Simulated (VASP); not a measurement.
# Co5O in VASP: single point with PBEsol

Aim: the single point of Co5O with PBEsol.

All numbers are computed with VASP 6.6.1; they aren't measurements. Logs are shortened: lines on timing, memory, paths and dates and some standing lists are left out, and cuts for length are marked.

## 1. The cell of the first run

The cell holds a slab with vacuum, 6 atoms: a = 2.456 Å, b = 2.456 Å, c = 26.939 Å, α = 90.00°, β = 90.00°, γ = 120.00°.

## 2. Single point, PBEsol, collinear spin, ferromagnetic start

The input, INCAR:

```
PREC = Accurate
ENCUT = 520
EDIFF = 1E-6
ISMEAR = 0
SIGMA = 0.1
LREAL = False
LASPH = True
NELM = 200
ALGO = Normal
ISIF = 2
LWAVE = False
LCHARG = False
ISPIN = 2
MAGMOM = 1.94 1.87 1.83 1.86 1.92 2
LORBIT = 11
LMAXMIX = 4
LDIPOL = True
IDIPOL = 3
DIPOL = 0.5 0.5 0.497
GGA = PS
NBANDS = 58
GGA_COMPAT = False
NELMDL = -8
```

The input, KPOINTS:

```
regular mesh
0
Gamma
  12 12 1
```

The input, POSCAR:

```
Co5O
1.0
    2.4564223074      0.0000000000      0.0000000000
   -1.2282111537      2.1273241206      0.0000000000
    0.0000000000      0.0000000000     26.9388272200
Co O
5 1
Direct
    0.6666666667      0.3333333333      0.3155296974
    0.3333333333      0.6666666667      0.3892042783
    0.6666666667      0.3333333333      0.4632871886
    0.3333333333      0.6666666667      0.5356433047
    0.6666666667      0.3333333333      0.6107565599
    0.6666666667      0.3333333333      0.6705659556
```

Potentials or basis: VASP PAW PBE potentials, release 64 (Co_sv, O).

Started as:

```sh
> cat potpaw_PBE.64/Co_sv/POTCAR potpaw_PBE.64/O/POTCAR > POTCAR
> mpirun -np 1 vasp_std > vasp.out
```

OUTCAR:

```text
PREC = Accurate
   ENCUT = 520
   EDIFF = 1E-6
   ISMEAR = 0
   LREAL = False
   LASPH = True
   NELM = 200
   ISIF = 2
   ISPIN = 2
   LORBIT = 11
   GGA = PS
   NELMDL = -8

 ion  position               nearest neighbor table
   1  0.667  0.333  0.316-   2 2.44   2 2.44   2 2.44
   2  0.333  0.667  0.389-   1 2.44   1 2.44   1 2.44   3 2.45   3 2.45   3 2.45
   3  0.667  0.333  0.463-   4 2.41   4 2.41   4 2.41   2 2.45   2 2.45   2 2.45
   4  0.333  0.667  0.536-   3 2.41   3 2.41   3 2.41   5 2.47   5 2.47   5 2.47
   5  0.667  0.333  0.611-   6 1.61   4 2.47   4 2.47   4 2.47
   6  0.667  0.333  0.671-   5 1.61

  LATTYP: Found a hexagonal cell.
 ALAT       =     2.4564223074
 C/A-ratio  =    10.9666921436

  Lattice vectors:

 A1 = (   2.4564223074,   0.0000000000,   0.0000000000)
 A2 = (  -1.2282111537,   2.1273241206,   0.0000000000)
 A3 = (   0.0000000000,   0.0000000000,  26.9388272200)

Analysis of symmetry for initial positions (statically):
=====================================================================
 Subroutine PRICEL returns:
 Original cell was already a primitive cell.

 Routine SETGRP: Setting up the symmetry group for a
 hexagonal supercell.

 Subroutine GETGRP returns: Found  6 space group operations
 (whereof  6 operations were pure point group operations)
 out of a pool of 24 trial point group operations.

The static configuration has the point symmetry C_3v.

Analysis of symmetry for dynamics (positions and initial velocities):
=====================================================================
 Subroutine PRICEL returns:
 Original cell was already a primitive cell.

 Routine SETGRP: Setting up the symmetry group for a
 hexagonal supercell.

 Subroutine GETGRP returns: Found  6 space group operations
 (whereof  6 operations were pure point group operations)
 out of a pool of 24 trial point group operations.

The dynamic configuration has the point symmetry C_3v.

Analysis of structural, dynamic, and magnetic symmetry:
=====================================================================
 Subroutine PRICEL returns:
 Original cell was already a primitive cell.

 Routine SETGRP: Setting up the symmetry group for a
 hexagonal supercell.

 Subroutine GETGRP returns: Found  6 space group operations
 (whereof  6 operations were pure point group operations)
 out of a pool of 24 trial point group operations.

The overall configuration has the point symmetry C_3v.

 Subroutine INISYM returns: Found  6 space group operations
 (whereof  6 operations are pure point group operations),
 and found     1 'primitive' translations

----------------------------------------------------------------------------------------

                                     Primitive cell

  volume of cell :     140.7717

  direct lattice vectors                    reciprocal lattice vectors
     2.456422307  0.000000000  0.000000000     0.407096124  0.235037057  0.000000000
    -1.228211154  2.127324121  0.000000000     0.000000000  0.470074113  0.000000000
     0.000000000  0.000000000 26.938827220     0.000000000  0.000000000  0.037121141

  length of vectors
     2.456422307  2.456422307 26.938827220     0.470074113  0.470074113  0.037121141

  position of ions in fractional coordinates (direct lattice)
     0.666666667  0.333333333  0.315529697
     0.333333333  0.666666667  0.389204278
     0.666666667  0.333333333  0.463287189
     0.333333333  0.666666667  0.535643305
     0.666666667  0.333333333  0.610756560
     0.666666667  0.333333333  0.670565956

  ion indices of the primitive-cell ions
   primitive index   ion index
                 1           1
                 2           2
                 3           3
                 4           4
                 5           5
                 6           6

----------------------------------------------------------------------------------------

 KPOINTS: regular mesh

Automatic generation of k-mesh.
 Grid dimensions read from file:
 generate k-points for:   12   12    1

 Generating k-lattice:

  Cartesian coordinates                     Fractional coordinates (reciprocal lattice)
     0.033924677  0.019586421  0.000000000     0.083333333  0.000000000  0.000000000
     0.000000000  0.039172843  0.000000000     0.000000000  0.083333333  0.000000000
     0.000000000  0.000000000  0.037121141     0.000000000  0.000000000  1.000000000

  Length of vectors
     0.039172843  0.039172843  0.037121141

  Shift w.r.t. Gamma in fractional coordinates (k-lattice)
     0.000000000  0.000000000  0.000000000

 Subroutine IBZKPT returns following result:
 ===========================================

 Found     19 irreducible k-points:

 Following reciprocal coordinates:
            Coordinates               Weight
  0.000000  0.000000  0.000000      1.000000
  0.083333 -0.000000  0.000000      6.000000
  0.166667 -0.000000  0.000000      6.000000
  0.250000 -0.000000  0.000000      6.000000
  0.333333  0.000000  0.000000      6.000000
  0.416667 -0.000000  0.000000      6.000000
[... 11 lines left out ...]
  0.333333  0.250000  0.000000     12.000000
  0.333333  0.333333  0.000000      2.000000
   k-points           NKPTS =     19   k-points in BZ     NKDIM =     19   number of bands    NBANDS=     58
   number of dos      NEDOS =    301   number of ions     NIONS =      6
   total plane-waves  NPLWV =  64800
   dimension x,y,z NGX =    18 NGY =   18 NGZ =  200
   dimension x,y,z NGXF=    36 NGYF=   36 NGZF=  400
   ions per type =               5   1
   NGX,Y,Z   is equivalent  to a cutoff of  12.18, 12.18, 12.34 a.u.
   NGXF,Y,Z  is equivalent  to a cutoff of  24.36, 24.36, 24.68 a.u.
 SYSTEM =  unknown system
   PREC   = accura    normal or accurate (medium, high low for compatibility)
   ISTART =      0    job   : 0-new  1-cont  2-samecut
   ICHARG =      2    charge: 1-file 2-atom 10-const
   ISPIN  =      2    spin polarized calculation?
   LNONCOLLINEAR =      F non collinear calculations
   LSORBIT =      F    spin-orbit coupling
   LASPH  =      T    aspherical Exc in radial PAW
   ENCUT  =  520.0 eV  38.22 Ry    6.18 a.u.   4.57  4.57 50.09*2*pi/ulx,y,z
   NELM   =    200;   NELMIN=  2; NELMDL= -8     # of ELM steps
   EDIFF  = 0.1E-05   stopping-criterion for ELM
   LREAL  =      F    real-space projection
   EDIFFG = 0.1E-04   stopping-criterion for IOM
   NSW    =      0    number of steps for IOM
   IBRION =     -1    ionic relax: 0-MD 1-quasi-New 2-CG
   NFREE  =      0    steps in history (QN), initial steepest desc. (CG)
   ISIF   =      2    stress and relaxation
   ISYM   =      2    0-nonsym 1-usesym 2-fastsym
   POTIM  = 0.5000    time-step for ionic-motion
   TEBEG  =    0.0;   TEEND  =   0.0 temperature during run
   PSTRESS=    0.0 pullay stress
   NELECT =      91.0000    total number of electrons
   NUPDOWN=      -1.0000    fix difference up-down
   EMIN   =  10.00;   EMAX   =-10.00  energy-range for DOS
   EFERMI =   0.00;   METHOD = LEGACY
   ISMEAR =     0;   SIGMA  =   0.10  broadening in eV -4-tet -1-fermi 0-gaus
   EFERMI_NEDOS =   21; number of points for ismear=-14 and -15
   IALGO  =     38    algorithm
   IMIX   =      4    mixing-type and parameters
     AMIX     =   0.40;   BMIX     =  1.00
     AMIX_MAG =   1.60;   BMIX_MAG =  1.00
  volume/ion in A,a.u.               =      23.46       158.33
  Fermi-wavevector in a.u.,A,eV,Ry     =   1.415523  2.674950 27.262054  2.003704
  Thomas-Fermi vector in A             =   2.536952
   LORBIT       =     11    0 simple, 1 ext, 2 COOP (PROOUT), +10 PAW based schemes
   GGA     = PS    functional components
   LHFCALC =     F    Hartree Fock is set to
   AEXX    =    0.0000 exact exchange contribution
   IVDW    =     0    specifies the selected vdW correction
   LEPSILON=     F    determine dielectric tensor
   LRPA    =     F    only Hartree local field effects (RPA)
 spin polarized calculation
 Gauss-broadening in eV      SIGMA  =   0.10
  energy-cutoff  :      520.00
  volume of cell :      140.77
 maximum number of plane-waves:      3849
   NGX =  9   NGY =  9   NGZ =101

 dipolmoment           0.000000      0.000000     -0.046567 electrons x Angstroem

 number of electron      90.9999785 magnetization      10.0448946

 number of electron      90.9999785 magnetization       6.3316908

 dipolmoment           0.000000      0.000000      0.080404 electrons x Angstroem

 Free energy of the ion-electron system (eV)
  ---------------------------------------------------
  ext. energy  EPLUGINS =         0.00000000
  ---------------------------------------------------
  free energy    TOTEN  =       -42.86509501 eV

  energy without entropy =      -42.83313661  energy(sigma->0) =      -42.84911581

 E-fermi :   1.0232     XC(G=0):  -6.5951

 val. band max:        1.0216406061   @ k =   0.2500  -0.0000   0.0000
 cond. band min:       1.0387899009   @ k =   0.1667   0.1667   0.0000
 fundamental gap:      0.0171492948
 Fermi energy:         1.0232196758

 spin component 1

 k-point     1 :       0.0000    0.0000    0.0000
  band No.  band energies     occupation
      1     -94.7896      1.00000
      2     -94.7462      1.00000
      3     -94.6881      1.00000
      4     -94.6352      1.00000
      5     -94.5477      1.00000
      6     -58.5527      1.00000
[... 49 lines left out ...]
     56       7.4074      0.00000
     57       7.9365      0.00000

 k-point     2 :       0.0833   -0.0000    0.0000
  band No.  band energies     occupation
      1     -94.7862      1.00000
      2     -94.7435      1.00000
      3     -94.6855      1.00000
      4     -94.6324      1.00000
      5     -94.5450      1.00000
      6     -58.5492      1.00000
[... 49 lines left out ...]
     56       7.6060      0.00000
     57       8.0906      0.00000
[... 958 lines left out ...]
     56       9.1360      0.00000
     57       9.6956      0.00000

 k-point    19 :       0.3333    0.3333    0.0000
  band No.  band energies     occupation
      1     -94.7306      1.00000
      2     -94.7015      1.00000
      3     -94.6438      1.00000
      4     -94.5879      1.00000
      5     -94.5024      1.00000
      6     -58.4992      1.00000
[... 49 lines left out ...]
     56       7.9539      0.00000
     57       8.6918      0.00000
 Fermi energy:         1.0232196758

 spin component 2

 k-point     1 :       0.0000    0.0000    0.0000
  band No.  band energies     occupation
      1     -94.1689      1.00000
      2     -92.8342      1.00000
      3     -92.7770      1.00000
      4     -92.7424      1.00000
      5     -92.6252      1.00000
      6     -58.2867      1.00000
[... 49 lines left out ...]
     56       7.3826      0.00000
     57       8.1069      0.00000

 k-point     2 :       0.0833   -0.0000    0.0000
  band No.  band energies     occupation
      1     -94.1660      1.00000
      2     -92.8307      1.00000
      3     -92.7737      1.00000
      4     -92.7399      1.00000
      5     -92.6223      1.00000
      6     -58.2838      1.00000
[... 49 lines left out ...]
     56       7.5980      0.00000
     57       8.2717      0.00000
[... 958 lines left out ...]
     56       9.6982      0.00000
     57      10.2123      0.00000

 k-point    19 :       0.3333    0.3333    0.0000
  band No.  band energies     occupation
      1     -94.1202      1.00000
      2     -92.7748      1.00000
      3     -92.7202      1.00000
      4     -92.7014      1.00000
      5     -92.5765      1.00000
      6     -58.2407      1.00000
[... 49 lines left out ...]
     56       8.2021      0.00000
     57       9.2470      0.00000
 [bands above 57 left out]

------------------------ aborting loop because EDIFF is reached ----------------------------------------

 vacuum level on the upper side and lower side of the slab       (xc-potential included)         1.153        -1.431

  FORCE on cell =-STRESS in cart. coord.  units (eV):
  Direction    XX          YY          ZZ          XY          YZ          ZX
  --------------------------------------------------------------------------------------
  -------------------------------------------------------------------------------------
  Total       -2.1310286     -2.1310286     -1.7359588     -0.0000000     -0.0000000      0.0000000
  in kB      -24.2540617    -24.2540617    -19.7576192     -0.0000000     -0.0000000      0.0000000
  external PRESSURE =     -22.7552475 kB  Pullay stress =       0.0000000 kB

 VOLUME and BASIS-vectors are now :
 -----------------------------------------------------------------------------
  energy-cutoff  :      520.00
  volume of cell :      140.77
      direct lattice vectors                 reciprocal lattice vectors
     2.456422307  0.000000000  0.000000000     0.407096124  0.235037057  0.000000000
    -1.228211154  2.127324121  0.000000000     0.000000000  0.470074113  0.000000000
     0.000000000  0.000000000 26.938827220     0.000000000  0.000000000  0.037121141

 POSITION                                       TOTAL-FORCE (eV/Angst)
 -----------------------------------------------------------------------------------
      1.22821      0.70911      8.50000         0.000000     -0.000000      0.376237
     -0.00000      1.41822     10.48471         0.000000     -0.000000     -0.375600
      1.22821      0.70911     12.48041        -0.000000     -0.000000      0.008271
     -0.00000      1.41822     14.42960        -0.000000      0.000000     -0.002194
      1.22821      0.70911     16.45307        -0.000000     -0.000000     -0.130744
      1.22821      0.70911     18.06426         0.000000     -0.000000      0.124030
 -----------------------------------------------------------------------------------
    total drift:                               -0.000002     -0.000001     -0.004107

  FREE ENERGIE OF THE ION-ELECTRON SYSTEM (eV)
  ---------------------------------------------------
  free  energy   TOTEN  =       -42.8650950145 eV

  energy  without entropy=      -42.8331366120  energy(sigma->0) =      -42.84911581

 vacuum level on the upper side and lower side of the slab         8.617         5.992

 total charge

# of ion       s       p       d       tot
------------------------------------------
    1        2.253   6.089   6.691  15.032
    2        2.253   6.127   6.692  15.072
    3        2.259   6.131   6.690  15.080
    4        2.257   6.131   6.698  15.085
    5        2.278   6.161   6.709  15.148
    6        1.628   3.154   0.000   4.782
--------------------------------------------------
tot         12.928  33.793  33.479  80.199

 magnetization (x)

# of ion       s       p       d       tot
------------------------------------------
    1       -0.003  -0.010   1.725   1.712
    2       -0.006  -0.014   1.677   1.658
    3       -0.003  -0.012   1.636   1.620
    4       -0.003  -0.011   1.499   1.484
    5       -0.002  -0.007   0.318   0.309
    6       -0.002  -0.202   0.000  -0.205
--------------------------------------------------
tot         -0.020  -0.256   6.855   6.578
```

Run time: 21 min. Hardware: 1 thread of Intel Xeon Platinum 8259CL at 2.50GHz (Skylake/Cascade Lake), shared host; peak memory 0.43 GiB.

Results:

```
Free energy                                           : -42.8651 eV
Largest force                                         : 0.376 eV/Å
Net moment                                            : 6.33 μB per cell
Site moments                                          : Co +1.71, +1.66, +1.62, +1.48, +0.31; O -0.20 μB
Valence electrons inside the program's atomic spheres : Co 15.03, 15.07, 15.08, 15.09, 15.15; O 4.78
```

Forces on the atoms (eV/Å):
```
Co   0.000  0.000  0.376
Co   0.000  0.000 -0.376
Co   0.000  0.000  0.008
Co   0.000  0.000 -0.002
Co   0.000  0.000 -0.131
O    0.000  0.000  0.124
```

Levels at points of the mesh, in eV from the Fermi level:
Spin up:
```tsv
k point	band 45	band 46	band 47	band 48	band 49	band 50	band 51	band 52
(0.00, 0.00, 0.00)	-1.50	-1.26	-1.26	-0.92	-0.92	-0.77	-0.77	-0.19
(0.50, 0.00, 0.00)	-0.41	-0.38	0.02	0.49	0.51	1.17	1.68	2.24
```
Spin down:
| k point | band 38 | band 39 | band 40 | band 41 | band 42 | band 43 | band 44 | band 45 | band 46 | band 47 |
| --- | --- | --- | --- | --- | --- | --- | --- | --- | --- | --- |
| (0.00, 0.00, 0.00) | -1.10 | -1.06 | -0.89 | -0.89 | -0.75 | -0.75 | -0.08 | -0.02 | -0.02 | 0.43 |
| (0.50, 0.00, 0.00) | -0.52 | -0.26 | 0.12 | 0.45 | 0.65 | 0.87 | 0.94 | 1.14 | 1.25 | 1.31 |

Caveat: the PAW data sets were made with another functional, which shifts forces and pressure a little.
